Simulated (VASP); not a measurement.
# LiAs5: single point with PBE

Crystal: LiAs5.

```
Li As
1.0
     5.35220    0.00000    0.00000
    -2.67610    4.63514    0.00000
     0.00000    0.00000    6.31601
Li As
2 10
Direct
  0.00000 0.00000 0.00000
  0.00000 0.00000 0.50000
  0.27462 0.00000 0.25000
  0.00000 0.27462 0.25000
  0.72538 0.72538 0.25000
  0.72538 0.00000 0.75000
  0.00000 0.72538 0.75000
  0.27462 0.27462 0.75000
  0.33333 0.66667 0.00000
  0.66667 0.33333 0.50000
  0.66667 0.33333 0.00000
  0.33333 0.66667 0.50000
```

The cell was generated, and may not be a known phase.

```
Program             : VASP 6.6.1
Task                : single point
Functional          : PBE
Potentials or basis : VASP PAW PBE potentials, release 64 (Li_sv, As)
Cutoff              : 520 eV
k mesh              : 6 × 6 × 4
Occupations         : gaussian, width 0.1 eV
Spin                : no spin polarisation
```

```
Largest force          : 2.644 eV/Å
Band gap on the k mesh : zero (bands 28 and 29 overlap by 2.28 eV)
```

Forces in eV/Å, atoms in the order of the input:
```
Li   0.000  0.000  0.000
Li   0.000  0.000  0.000
As   2.644  0.000  0.000
As  -1.322  2.290  0.000
As  -1.322 -2.290  0.000
As  -2.644  0.000  0.000
As   1.322 -2.290  0.000
As   1.322  2.290  0.000
As   0.000  0.000  0.000
As   0.000  0.000  0.000
As   0.000  0.000  0.000
As   0.000  0.000  0.000
```

Levels at points of the mesh, in eV from the Fermi level:
| k point | band 25 | band 26 | band 27 | band 28 | band 29 | band 30 | band 31 | band 32 |
| --- | --- | --- | --- | --- | --- | --- | --- | --- |
| (0.00, 0.00, 0.00) | -0.70 | 0.75 | 0.75 | 1.17 | 2.50 | 2.50 | 2.57 | 3.39 |
| (0.50, 0.00, 0.00) | -1.51 | -1.38 | -0.61 | -0.45 | -0.30 | 0.62 | 0.78 | 1.23 |
| (0.00, 0.00, 0.50) | -1.09 | -1.09 | -0.59 | -0.59 | -0.59 | -0.59 | 1.97 | 1.97 |
| (0.50, 0.00, 0.50) | -2.09 | -2.09 | -1.35 | -1.35 | 1.36 | 1.36 | 1.60 | 1.60 |

Run time: 3.5 min on 1 thread of Oxide Virtual Turin-like Processor, with other jobs on the host, peak memory 0.28 GiB.

Caveat: forces of over 1 eV/Å act on the atoms, so gaps and moduli don't describe the material at rest.
